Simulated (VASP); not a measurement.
A run of VASP 6.6.1 is set up as follows.

The input POSCAR:

```
AlGa
1.0
    0.0000000000      2.7352960000      2.7352960000
    2.7352960000      0.0000000000      2.7352960000
    2.7352960000      2.7352960000      0.0000000000
Al Ga
1 1
Direct
    0.0000000000      0.0000000000      0.0000000000
    0.2500000000      0.2500000000      0.2500000000
```

INCAR.step1

```
SYSTEM = AlGa
PREC     = Accurate       ! precision mode
ENCUT    = 550            ! plane-wave cutoff, eV
ISMEAR   = -1             ! smearing method
SIGMA    = 0.1            ! smearing width, eV
LREAL    = .False.        ! projectors in reciprocal space
LASPH    = .True.         ! aspherical terms in the spheres
NELM     = 120            ! most SCF steps
NBANDS   = 15             ! bands
GGA      = PE             ! functional
ALGO     = Normal         ! electronic algorithm
EDIFF    = 1E-5           ! SCF threshold, eV
LWAVE    = .True.         ! write WAVECAR
LCHARG   = .False.        ! write CHGCAR
GGA_COMPAT= .False.
```

The input INCAR.step2:

```
SYSTEM = AlGa
PREC     = Accurate       ! precision mode
ENCUT    = 550            ! plane-wave cutoff, eV
EDIFF    = 1E-6           ! SCF threshold, eV
ISMEAR   = -1             ! smearing method
SIGMA    = 0.1            ! smearing width, eV
LREAL    = .False.        ! projectors in reciprocal space
LASPH    = .True.         ! aspherical terms in the spheres
NELM     = 120            ! most SCF steps
ALGO     = Normal         ! electronic algorithm
ISIF     = 2              ! what is computed and relaxed
LWAVE    = .False.        ! write WAVECAR
LCHARG   = .False.        ! write CHGCAR
METAGGA  = R2SCAN         ! meta-GGA
LMIXTAU  = .True.       
NBANDS   = 15             ! bands
ISTART   = 1            
GGA_COMPAT= .False.
```

File KPOINTS:

```
Automatic mesh
0
Gamma
  11 11 11
  0 0 0
```

Potentials or basis: VASP PAW PBE potentials, release 64 (Al, Ga_d).

Command:

```console
$ cat potpaw_PBE.64/Al/POTCAR potpaw_PBE.64/Ga_d/POTCAR > POTCAR
$ cp INCAR.step1 INCAR
$ mpirun -np 1 vasp_std > vasp.out
$ cp INCAR.step2 INCAR
$ mpirun -np 1 vasp_std > vasp.out
```

(1) What does it give for the band gap on the k mesh?

(2) What does it give for the pressure?

Answers

(1) zero (bands 8 and 9 overlap by 4.57 eV).

(2) 13.9 GPa.

Caveat: the cell stands under pressure; the PAW data sets were made with another functional, which shifts forces and pressure a little.

Cost: the r2SCAN single point behind this (2 atoms in its input) took 2 min (wall time) on one MPI rank of Intel Xeon 8481C. The host was shared with other jobs.
